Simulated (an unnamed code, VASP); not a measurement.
One calculation of HgS, two programs

File INCAR:

```
  PREC = Accurate
  ENCUT = 500
  EDIFF = 1E-7
  ISMEAR = -1
  SIGMA = 0.05
  LREAL = F
  LASPH = T
  NELM = 120
  ALGO = Normal
  ISIF = 3
  LWAVE = F
  LCHARG = F
  GGA = RE
  IBRION = 2
  NSW = 80
  EDIFFG = -0.005
  GGA_COMPAT = F
  NELMIN = 4
```

File KPOINTS:

```
Automatic mesh
0
Gamma
  8 8 8
```

POSCAR

```
HgS
1.0
    0.0000000000      2.9258500000      2.9258500000
    2.9258500000      0.0000000000      2.9258500000
    2.9258500000      2.9258500000      0.0000000000
Hg S
1 1
Direct
    0.0000000000      0.0000000000      0.0000000000
    0.7500000000      0.7500000000      0.7500000000
```

File input.yaml:

```yaml
crystal:
  lattice:
    - [0.0, 2.92585, 2.92585]
    - [2.92585, 0.0, 2.92585]
    - [2.92585, 2.92585, 0.0]
  atoms:
    - { symbol: Hg, position: [0.0, 0.0, 0.0] }
    - { symbol: S, position: [0.75, 0.75, 0.75] }
kpoints:
  mp_grid: { grid: [8, 8, 8] }
scf:
  occupations: { method: fermi_dirac, width: 0.05 }
hamiltonian:
  xc: revpbe
  pseudopotentials: { kind: all_electron, lapw: { basis_error: 0.001 } }
output:
  forces: true
  stress: true
relax:
  f_tol: 0.005
  max_steps: 60
  cell: {}
```

Alike in both runs: task relaxation of cell and atoms; functional revPBE; k mesh 8 × 8 × 8; occupations fermi-dirac, width 0.05 eV; no spin polarisation.

```csv
,VASP,unnamed code
version,VASP 6.6.1,unnamed code
potentials or method,"VASP PAW PBE potentials, release 64 (Hg, S), cutoff 500 eV","all-electron LAPW, scalar-relativistic"
```

|  | VASP | unnamed code | unnamed code less VASP |
| --- | --- | --- | --- |
| relaxed volume (Å³/atom) | 27.84 | 27.74 | -0.100 |
| relaxed cell length with the largest relative difference (Å) | 4.286 | 4.281 | -0.0051 |

VASP's potentials were made for PBE, not for revPBE. The unnamed code ran all-electron here, and VASP with PAW potentials.

Neither program's run includes spin-orbit coupling.

Cost of the runs:

- unnamed code: 87 s of wall time on 1 thread of an Intel Xeon at 2.5 GHz (Skylake/Cascade Lake), started by `dft run input.yaml --threads 1 --pin off --max-ram 3072MiB --backend cpu --events-out ev --progress --plain --runs-dir out`.

Each time is that of a single run on a host shared with other jobs, which can slow it. The unnamed code's time covers its whole relaxation, of 5 steps. The unnamed code was a development build. These times show the scale of the cost.
